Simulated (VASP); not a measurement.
The system is SnTe.

```
CELL_PARAMETERS angstrom
0.00000 3.18581 3.18581
3.18581 0.00000 3.18581
3.18581 3.18581 0.00000
ATOMIC_POSITIONS crystal
Sn 0.00000 0.00000 0.00000
Te 0.50000 0.50000 0.50000
```

* Program: VASP 6.6.1
* Task: relaxation of cell and atoms
* Functional: PBE
* Dispersion: D3(BJ)
* Potentials or basis: VASP PAW PBE potentials, release 64 (Sn_d, Te)
* Cutoff: 500 eV
* k mesh: 12 × 12 × 12
* Occupations: gaussian, width 0.1 eV
* Spin: no spin polarisation

At the start: pressure -1.3 GPa; volume 32.33 Å³/atom.

Problem. Where does the relaxation end?

Solution. Over 3 steps the energy falls by 3.9 meV/atom and the volume is 31.38 Å³/atom (-3.0 %); space group Fm-3m (No. 225, to 0.1 Å) before and after.

Step by step:
```tsv
step	energy change (eV)	largest force (eV/Å)	pressure (GPa)	volume (Å³)
1	0.0000	0.0000	-1.25	64.67
2	-0.0073	0.0000	0.32	62.33
3	-0.0077	0.0000	0.01	62.76
```

Final structure:
```
Sn Te
1.0
     0.00000    3.15409    3.15409
     3.15409    0.00000    3.15409
     3.15409    3.15409    0.00000
Sn Te
1 1
Direct
  0.00000 0.00000 0.00000
  0.50000 0.50000 0.50000
```

The PBE+D3(BJ) cell relaxation behind this (2 atoms in its input) took 2.6 min (wall time) on one MPI rank of Intel Xeon 8481C. Command: `mpirun -np 1 vasp_std > vasp.out`. The host was shared, so the time is rough.
